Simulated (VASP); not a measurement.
Si (a cell with a defect), 17 atoms in the cell. The cell holds a defect, 17 atoms: a = 7.679 Å, b = 7.679 Å, c = 7.679 Å, α = 60.00°, β = 60.00°, γ = 60.00°. 

```yaml
Program: VASP 6.6.1
Task: single point
Functional: PBE
Potentials_or_basis: VASP PAW PBE potentials, release 64 (Si)
Cutoff: 400 eV
k_mesh: 2 × 2 × 2
Occupations: gaussian, width 0.02 eV
Spin: no spin polarisation
Dipole_correction: no
Further_INCAR_settings: ALGO = Normal; EDIFF = 1e-06; NBANDS = 48
```

Potentials or basis: VASP PAW PBE potentials, release 64 (Si).

Command:

```bash
$ cat potpaw_PBE.64/Si/POTCAR > POTCAR
$ mpirun -np 1 vasp_std > vasp.out
```

Hardware: 1 thread of Intel Xeon 8481C, on a shared host.

Problem. How long does it take, and how much memory?

Solution. It took 3.7 min on 1 thread of Intel Xeon 8481C (shared host), peak memory 0.34 GiB. Counts: scf iterations 15, k points 8.
